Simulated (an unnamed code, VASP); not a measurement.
## Two plane-wave programs on Ga3Se

```
CELL_PARAMETERS angstrom
4.34853 0.00218 0.00062
0.00218 4.48754 -0.00067
0.00062 -0.00067 4.38524
ATOMIC_POSITIONS crystal
Ga 0.00085 0.50214 0.49714
Ga 0.50298 0.00057 0.50613
Ga 0.50085 0.49740 0.00637
Se 0.99346 0.00005 0.99353
```

Alike in both runs: task single point; functional PBE; dispersion D3(BJ); k mesh 4 × 4 × 4; occupations fermi-dirac, width 0.1 eV; no spin polarisation.

```csv
,VASP,unnamed code
version,VASP 6.6.1,unnamed code
potentials or method,"VASP PAW PBE potentials, release 64 (Ga_d, Se), cutoff 500 eV","plane waves, PAW"
valence electrons in the cell,45,55
```

|  | VASP | unnamed code | unnamed code less VASP |
| --- | --- | --- | --- |
| pressure (GPa) | -1.8 | -1.8 | -0.04 |
| traceless stress, the component that is largest in VASP (GPa) | 0.06 | 0.06 | +0.001 |
| rms of the force components (eV/Å) | 0.016 | 0.016 | -0.0005 |

Atom by atom the forces differ by 0.001 eV/Å (rms over components). VASP's potentials hold 45 valence electrons a cell and the unnamed code's 55, so a difference there can come from the potentials and not from the codes. The unnamed code's warnings: stress scf threshold loose.

The k mesh is coarse, so the values compare programs but aren't converged.
